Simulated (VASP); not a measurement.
S: single point with PBE

S:

```
S
1.0
     0.00000    1.99530    1.99530
     1.99530    0.00000    1.99530
     1.99530    1.99530    0.00000
S
1
Direct
  0.00000 0.00000 0.00000
```

This isn't the form of S at room conditions, which is orthorhombic, of S8 rings.

- Program: VASP 6.6.1
- Task: single point
- Functional: PBE
- Potentials or basis: VASP PAW PBE potentials, release 64 (S)
- Cutoff: 500 eV
- k mesh: 17 × 17 × 17
- Occupations: fermi-dirac, width 0.08 eV
- Spin: no spin polarisation

```yaml
Pressure: -0.2 GPa
Band_gap_on_the_k_mesh: zero (bands 3 and 4 overlap by 5.51 eV)
```

Levels at points of the mesh, in eV from the Fermi level:
| k point | band 1 | band 2 | band 3 | band 4 | band 5 | band 6 | band 7 |
| --- | --- | --- | --- | --- | --- | --- | --- |
| (0.00, 0.00, 0.00) | -16.67 | 3.19 | 3.19 | 3.19 | 12.13 | 12.13 | 12.13 |

Run time: 9.2 s on 1 thread of Intel Xeon 8481C, on a shared host, peak memory 0.14 GiB.
